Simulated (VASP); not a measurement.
# AlCo in VASP: single point with PBEsol

Aim: the single point of AlCo with PBEsol.

Everything below comes from runs of VASP 6.6.1. Logs are shortened: lines on timing, memory, paths and dates and some standing lists are left out, and cuts for length are marked.

## 1. The cell of the first run

The cell holds a slab with vacuum, 8 atoms: a = 2.819 Å, b = 2.819 Å, c = 24.868 Å, α = 90.00°, β = 90.00°, γ = 90.00°.

## 2. Single point, PBEsol, collinear spin, ferromagnetic start (last atom moved by 0.04 Å along z)

Contents of INCAR:

```
ADDGRID  = False        
ALGO     = Normal         # electronic algorithm
DIPOL    = 0.5 0.5 0.500
EDIFF    = 1E-6           # SCF threshold, eV
ENCUT    = 610            # plane-wave cutoff, eV
GGA      = PS             # functional
GGA_COMPAT= False        
IDIPOL   = 3            
ISIF     = 0              # what is computed and relaxed
ISMEAR   = 1              # smearing method
ISPIN    = 2              # spin polarisation
KPAR     = 2            
LASPH    = True           # aspherical terms in the spheres
LCHARG   = False          # write CHGCAR
LDIPOL   = True         
LMAXMIX  = 4              # l up to which the mixer works
LORBIT   = 11             # projections on sites
LREAL    = False          # projectors in reciprocal space
LWAVE    = False          # write WAVECAR
MAGMOM   = 2 2 2 2 0 0 0 0 # initial moments
NBANDS   = 61             # bands
NELM     = 200            # most SCF steps
NELMDL   = -8           
PREC     = Accurate       # precision mode
SIGMA    = 0.05           # smearing width, eV
```

Contents of KPOINTS:

```
Automatic mesh
0
Gamma
  18 18 1
  0 0 0
```

Contents of POSCAR:

```
AlCo
1.0
    2.8194032100      0.0000000000      0.0000000000
    0.0000000000      2.8194032100      0.0000000000
    0.0000000000      0.0000000000     24.8679112350
Co Al
4 4
Direct
    0.5000000000      0.5000000000      0.3015934800
    0.5000000000      0.5000000000      0.4149686400
    0.5000000000      0.5000000000      0.5283437900
    0.5000000000      0.5000000000      0.6417189400
    0.0000000000      0.0000000000      0.3582810600
    0.0000000000      0.0000000000      0.4716562100
    0.0000000000      0.0000000000      0.5850313600
    0.0000000000      0.0000000000      0.7000150100
```

Potentials or basis: VASP PAW PBE potentials, release 64 (Co, Al).

Launch:

```sh
$ cat potpaw_PBE.64/Co/POTCAR potpaw_PBE.64/Al/POTCAR > POTCAR
$ mpirun -np 2 vasp_std > vasp.out
```

OUTCAR:

```text
EDIFF = 1E-6
   ENCUT = 610
   GGA = PS
   ISIF = 0
   ISMEAR = 1
   ISPIN = 2
   LASPH = True
   LORBIT = 11
   LREAL = False
   NELM = 200
   NELMDL = -8
   PREC = Accurate

 ion  position               nearest neighbor table
   1  0.500  0.500  0.302-   5 2.44   5 2.44   5 2.44   5 2.44   2 2.82
   2  0.500  0.500  0.415-   6 2.44   6 2.44   6 2.44   6 2.44   5 2.44   5 2.44   5 2.44   5 2.44
                             3 2.82   1 2.82
   3  0.500  0.500  0.528-   7 2.44   7 2.44   7 2.44   7 2.44   6 2.44   6 2.44   6 2.44   6 2.44
                             4 2.82   2 2.82
   4  0.500  0.500  0.642-   7 2.44   7 2.44   7 2.44   7 2.44   8 2.46   8 2.46   8 2.46   8 2.46
                             3 2.82
   5  0.000  0.000  0.358-   2 2.44   2 2.44   2 2.44   2 2.44   1 2.44   1 2.44   1 2.44   1 2.44
                             6 2.82
   6  0.000  0.000  0.472-   2 2.44   2 2.44   2 2.44   2 2.44   3 2.44   3 2.44   3 2.44   3 2.44
                             5 2.82   7 2.82
   7  0.000  0.000  0.585-   3 2.44   3 2.44   3 2.44   3 2.44   4 2.44   4 2.44   4 2.44   4 2.44
                             6 2.82   8 2.86
   8  0.000  0.000  0.700-   4 2.46   4 2.46   4 2.46   4 2.46   7 2.86

  LATTYP: Found a simple tetragonal cell.
 ALAT       =     2.8194032100
 C/A-ratio  =     8.8202748535

  Lattice vectors:

 A1 = (   2.8194032100,   0.0000000000,   0.0000000000)
 A2 = (   0.0000000000,   2.8194032100,   0.0000000000)
 A3 = (   0.0000000000,   0.0000000000,  24.8679112350)

Analysis of symmetry for initial positions (statically):
=====================================================================
 Subroutine PRICEL returns:
 Original cell was already a primitive cell.

 Routine SETGRP: Setting up the symmetry group for a
 simple tetragonal supercell.

 Subroutine GETGRP returns: Found  8 space group operations
 (whereof  8 operations were pure point group operations)
 out of a pool of 16 trial point group operations.

The static configuration has the point symmetry C_4v.

Analysis of symmetry for dynamics (positions and initial velocities):
=====================================================================
 Subroutine PRICEL returns:
 Original cell was already a primitive cell.

 Routine SETGRP: Setting up the symmetry group for a
 simple tetragonal supercell.

 Subroutine GETGRP returns: Found  8 space group operations
 (whereof  8 operations were pure point group operations)
 out of a pool of 16 trial point group operations.

The dynamic configuration has the point symmetry C_4v.

Analysis of structural, dynamic, and magnetic symmetry:
=====================================================================
 Subroutine PRICEL returns:
 Original cell was already a primitive cell.

 Routine SETGRP: Setting up the symmetry group for a
 simple tetragonal supercell.

 Subroutine GETGRP returns: Found  8 space group operations
 (whereof  8 operations were pure point group operations)
 out of a pool of 16 trial point group operations.

The overall configuration has the point symmetry C_4v.

 Subroutine INISYM returns: Found  8 space group operations
 (whereof  8 operations are pure point group operations),
 and found     1 'primitive' translations

----------------------------------------------------------------------------------------

                                     Primitive cell

  volume of cell :     197.6759

  direct lattice vectors                    reciprocal lattice vectors
     2.819403210  0.000000000  0.000000000     0.354684990  0.000000000  0.000000000
     0.000000000  2.819403210  0.000000000     0.000000000  0.354684990  0.000000000
     0.000000000  0.000000000 24.867911235     0.000000000  0.000000000  0.040212465

  length of vectors
     2.819403210  2.819403210 24.867911235     0.354684990  0.354684990  0.040212465

  position of ions in fractional coordinates (direct lattice)
     0.500000000  0.500000000  0.301593480
     0.500000000  0.500000000  0.414968640
     0.500000000  0.500000000  0.528343790
     0.500000000  0.500000000  0.641718940
     0.000000000  0.000000000  0.358281060
     0.000000000  0.000000000  0.471656210
     0.000000000  0.000000000  0.585031360
     0.000000000  0.000000000  0.700015010

  ion indices of the primitive-cell ions
   primitive index   ion index
                 1           1
                 2           2
[... 68 lines left out ...]
 SYSTEM =  unknown system
   PREC   = accura    normal or accurate (medium, high low for compatibility)
   ISTART =      0    job   : 0-new  1-cont  2-samecut
   ICHARG =      2    charge: 1-file 2-atom 10-const
   ISPIN  =      2    spin polarized calculation?
   LNONCOLLINEAR =      F non collinear calculations
   LSORBIT =      F    spin-orbit coupling
   LASPH  =      T    aspherical Exc in radial PAW
   ENCUT  =  610.0 eV  44.83 Ry    6.70 a.u.   5.68  5.68 50.08*2*pi/ulx,y,z
   NELM   =    200;   NELMIN=  2; NELMDL= -8     # of ELM steps
   EDIFF  = 0.1E-05   stopping-criterion for ELM
   LREAL  =      F    real-space projection
   EDIFFG = 0.1E-04   stopping-criterion for IOM
   NSW    =      0    number of steps for IOM
   IBRION =     -1    ionic relax: 0-MD 1-quasi-New 2-CG
   NFREE  =      0    steps in history (QN), initial steepest desc. (CG)
   ISIF   =      0    stress and relaxation
   ISYM   =      2    0-nonsym 1-usesym 2-fastsym
   POTIM  = 0.5000    time-step for ionic-motion
   TEBEG  =    0.0;   TEEND  =   0.0 temperature during run

   SCALEE = 1.0000    scale energy and forces
   PSTRESS=    0.0 pullay stress
   NELECT =      48.0000    total number of electrons
   NUPDOWN=      -1.0000    fix difference up-down
   EMIN   =  10.00;   EMAX   =-10.00  energy-range for DOS
   EFERMI =   0.00;   METHOD = LEGACY
   ISMEAR =     1;   SIGMA  =   0.05  broadening in eV -4-tet -1-fermi 0-gaus
   EFERMI_NEDOS =   21; number of points for ismear=-14 and -15
   IALGO  =     38    algorithm
   IMIX   =      4    mixing-type and parameters
     AMIX     =   0.40;   BMIX     =  1.00
     AMIX_MAG =   1.60;   BMIX_MAG =  1.00
  volume/ion in A,a.u.               =      24.71       166.75
  Fermi-wavevector in a.u.,A,eV,Ry     =   1.021341  1.930054 14.192741  1.043137
  Thomas-Fermi vector in A             =   2.154960
   LORBIT       =     11    0 simple, 1 ext, 2 COOP (PROOUT), +10 PAW based schemes
   GGA     = PS    functional components
   LHFCALC =     F    Hartree Fock is set to
   AEXX    =    0.0000 exact exchange contribution
   IVDW    =     0    specifies the selected vdW correction
   LEPSILON=     F    determine dielectric tensor
   LRPA    =     F    only Hartree local field effects (RPA)

   CSHIFT  =0.1000    complex shift for real part using Kramers Kronig

   OMEGAMAX=  -1.0    maximum frequency
 spin polarized calculation
 Methfessel and Paxton  Order N= 1 SIGMA  =   0.05
  energy-cutoff  :      610.00
  volume of cell :      197.68
 maximum number of plane-waves:      6818
 NGX is ok and might be reduce to    24

 added-field ion interaction          0.749387 eV  (added to PSCEN)

 number of electron      47.9999990 magnetization       1.8524372

 DIPCOR: dipole corrections for dipol
 direction  3 min pos     1,
 dipolmoment           0.000000      0.000000     -0.022216 electrons x Angstroem
 Tr[quadrupol]      -131.834881

 energy correction for charged system         0.000000 eV

 dipol+quadrupol energy correction           -0.000226 eV

 added-field ion interaction         -0.341579 eV  (added to PSCEN)

 Free energy of the ion-electron system (eV)
  ---------------------------------------------------
  ext. energy  EPLUGINS =         0.00000000
  ---------------------------------------------------
  free energy    TOTEN  =       -49.03260219 eV

  energy without entropy =      -49.03228789  energy(sigma->0) =      -49.03249742

 E-fermi :   2.6376     XC(G=0):  -6.6553

 val. band max:        2.6349932616   @ k =   0.1667   0.0556   0.0000
 cond. band min:       2.6436122532   @ k =   0.4444   0.2778   0.0000
 fundamental gap:      0.0086189917
 Fermi energy:         2.6375685794

 spin component 1

 k-point     1 :       0.0000    0.0000    0.0000
  band No.  band energies     occupation
      1      -8.2643      1.00000
      2      -7.4822      1.00000
      3      -6.2981      1.00000
      4      -4.8030      1.00000
      5      -3.0944      1.00000
      6      -1.5628      1.00000
[... 925 lines left out ...]
     35       9.2622      0.00000
     36       9.3218      0.00000

 [... further k-points ...]

 spin component 2

 k-point     1 :       0.0000    0.0000    0.0000
  band No.  band energies     occupation
      1      -8.2783      1.00000
      2      -7.4957      1.00000
      3      -6.2987      1.00000
      4      -4.7874      1.00000
      5      -3.0139      1.00000
      6      -1.3777      1.00000
[... 925 lines left out ...]
     35       9.3100      0.00000
     36       9.4382      0.00000

 [... further k-points ...]

 [bands above 36 left out]

------------------------ aborting loop because EDIFF is reached ----------------------------------------

 vacuum level on the upper side and lower side of the slab       (xc-potential included)        -0.451         0.040

 VOLUME and BASIS-vectors are now :
 -----------------------------------------------------------------------------
  energy-cutoff  :      610.00
  volume of cell :      197.68
      direct lattice vectors                 reciprocal lattice vectors
     2.819403210  0.000000000  0.000000000     0.354684990  0.000000000  0.000000000
     0.000000000  2.819403210  0.000000000     0.000000000  0.354684990  0.000000000
     0.000000000  0.000000000 24.867911235     0.000000000  0.000000000  0.040212465

 POSITION                                       TOTAL-FORCE (eV/Angst)
 -----------------------------------------------------------------------------------
      1.40970      1.40970      7.50000        -0.000000      0.000000      0.074160
      1.40970      1.40970     10.31940        -0.000000     -0.000000      0.304191
      1.40970      1.40970     13.13881         0.000000      0.000000     -0.047704
      1.40970      1.40970     15.95821        -0.000000     -0.000000      0.738596
      0.00000      0.00000      8.90970        -0.000000     -0.000000     -0.469523
      0.00000      0.00000     11.72910        -0.000000     -0.000000     -0.084019
      0.00000      0.00000     14.54851        -0.000000     -0.000000     -0.021643
      0.00000      0.00000     17.40791        -0.000000     -0.000000     -0.494058
 -----------------------------------------------------------------------------------
    total drift:                                0.000000     -0.000000     -0.000949

  FREE ENERGIE OF THE ION-ELECTRON SYSTEM (eV)
  ---------------------------------------------------
  free  energy   TOTEN  =       -49.0326021878 eV

  energy  without entropy=      -49.0322878926  energy(sigma->0) =      -49.03249742

 vacuum level on the upper side and lower side of the slab         6.646         7.140

 total charge

# of ion       s       p       d       tot
------------------------------------------
    1        0.413   0.313   7.365   8.091
    2        0.452   0.533   7.532   8.516
    3        0.451   0.533   7.535   8.519
    4        0.451   0.517   7.523   8.491
    5        0.405   0.439   0.000   0.844
    6        0.398   0.442   0.000   0.841
    7        0.398   0.442   0.000   0.839
    8        0.416   0.361   0.000   0.776
--------------------------------------------------
tot          3.382   3.579  29.956  36.918

 magnetization (x)

# of ion       s       p       d       tot
------------------------------------------
    1        0.014   0.003   1.230   1.247
    2        0.000  -0.007   0.094   0.087
    3        0.000  -0.003   0.096   0.093
    4        0.009  -0.006   0.379   0.382
    5       -0.006  -0.014   0.000  -0.020
    6       -0.001  -0.003   0.000  -0.003
    7       -0.001  -0.004   0.000  -0.005
    8        0.005   0.012   0.000   0.018
--------------------------------------------------
tot          0.021  -0.022   1.798   1.798
```

Wall time 30 min (2 MPI ranks of Intel Xeon 6975P-C (Granite Rapids), shared host); peak memory 1.2 GiB.

Results:

| Property | Result |
| --- | --- |
| Free energy | -49.0326 eV |
| Largest force | 0.739 eV/Å |
| Net moment | 1.85 μB per cell |
| Site moments | Co +1.25, +0.09, +0.38 (each value once); Al -0.02, -0.00, -0.01, +0.02 μB |
| Valence electrons inside the program's atomic spheres | Co 8.09, 8.52, 8.49 (each value once); Al 0.84, 0.78 (each value once) |

Forces on the atoms (eV/Å):
```
Co   0.000  0.000  0.074
Co   0.000  0.000  0.304
Co   0.000  0.000 -0.048
Co   0.000  0.000  0.739
Al   0.000  0.000 -0.470
Al   0.000  0.000 -0.084
Al   0.000  0.000 -0.022
Al   0.000  0.000 -0.494
```

Levels at points of the mesh, in eV from the Fermi level:
Spin up:
| k point | band 22 | band 23 | band 24 | band 25 | band 26 | band 27 | band 28 | band 29 |
| --- | --- | --- | --- | --- | --- | --- | --- | --- |
| (0.00, 0.00, 0.00) | -0.81 | -0.81 | -0.76 | -0.71 | -0.68 | 0.73 | 2.15 | 3.57 |
| (0.50, 0.00, 0.00) | -0.95 | -0.82 | -0.69 | -0.58 | -0.20 | -0.05 | 0.08 | 0.23 |
| (0.50, 0.50, 0.00) | -0.24 | -0.21 | -0.13 | 1.09 | 1.09 | 2.43 | 2.51 | 2.58 |
Spin down:
| k point | band 21 | band 22 | band 23 | band 24 | band 25 | band 26 |
| --- | --- | --- | --- | --- | --- | --- |
| (0.00, 0.00, 0.00) | -0.60 | -0.29 | -0.11 | -0.11 | 0.19 | 0.47 |
| (0.50, 0.00, 0.00) | -0.72 | -0.41 | -0.25 | 0.02 | 0.12 | 0.23 |
| (0.50, 0.50, 0.00) | -0.01 | 0.09 | 0.27 | 0.87 | 1.21 | 1.21 |

Caveat: the cell differs from its parent crystal (last atom moved by 0.04 Å along z); the PAW data sets were made with another functional, which shifts forces and pressure a little.
